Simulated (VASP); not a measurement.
Crystal: LiCl.

```
Li Cl
1.0
     0.00000    2.73304    2.73304
     2.73304    0.00000    2.73304
     2.73304    2.73304    0.00000
Li Cl
1 1
Cartesian
  0.0000 0.0000 0.0000
  1.3665 1.3665 1.3665
```

Base run:

- Program: VASP 6.6.1
- Functional: PBE0
- Potentials or basis: VASP PAW PBE potentials, release 64 (Li_sv, Cl)
- Cutoff: 520 eV
- k mesh: 6 × 6 × 6
- Occupations: gaussian, width 0.01 eV
- Spin: no spin polarisation

Its results: band gap on the k mesh 8.12 eV.

Q: The run is repeated on the same cell with these changes: functional from PBE0 to PBE; further incar settings from ALGO = Normal; EDIFF = 1e-06; NBANDS = 12 to ALGO = Normal; EDIFF = 1e-08. What comes out?

A: Band gap on the k mesh 6.06 eV.

Caveats: the structure was generated, so it needn't be the stable form of LiCl.

Timing: of two timed runs behind this (inputs of 2 atoms), the shorter took 4.1 min of wall time and the longer 13 min, on one MPI rank of virtual AMD Turin. Among them: PBE0 single point, 13 min. The hosts were shared with other jobs.
